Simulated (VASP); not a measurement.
Input of a VASP 6.6.1 run:

INCAR

```
SYSTEM = SnSe2
  PREC = Accurate
  ENCUT = 400
  EDIFF = 1E-6
  ISMEAR = 0
  SIGMA = 0.03
  LREAL = .FALSE.
  LASPH = .TRUE.
  NELM = 120
  ALGO = Normal
  ISIF = 2
  LWAVE = .FALSE.
  LCHARG = .FALSE.
  LDIPOL = .TRUE.
  IDIPOL = 3
  DIPOL = 0.5 0.5 0.285
  GGA = PS
  NBANDS = 20
  GGA_COMPAT = .FALSE.
  NELMDL = -8
```

Contents of KPOINTS:

```
Automatic mesh
0
G
  12 12 1
  0 0 0
```

POSCAR

```
SnSe2
1.0
    3.8018540683      0.0000000000      0.0000000000
   -1.9009270342      3.2925022046      0.0000000000
    0.0000000000      0.0000000000     30.1599999976
Se Sn
2 1
Direct
    0.3333333333      0.6666666667      0.2322026945
    0.6666666667      0.3333333333      0.3374259528
    0.0000000000      0.0000000000      0.2848143236
```

Potentials or basis: VASP PAW PBE potentials, release 64 (Se, Sn_d).

Run with:

```bash
$ cat potpaw_PBE.64/Se/POTCAR potpaw_PBE.64/Sn_d/POTCAR > POTCAR
$ mpirun -np 1 vasp_std > vasp.out
```

**Question.** What does it give for the band gap on the k mesh?

**Answer.** 0.75 eV (least direct gap 1.10 eV).

**Question.** Predict the largest force.

**Answer.** 0.023 eV/Å.

Forces on the atoms (eV/Å):
```
Se   0.000  0.000 -0.023
Se   0.000  0.000  0.023
Sn   0.000  0.000  0.000
```

Caveat: semilocal functionals underestimate gaps, and a narrow one can read as zero; the PAW data sets were made with another functional, which shifts forces and pressure a little; spin-orbit coupling is left out, which moves the levels of the heavy elements.

Run time: the PBEsol single point behind this (3 atoms in its input) took 3.3 min of wall time on one MPI rank of Intel Xeon 8481C. The host was shared, so the time is rough.
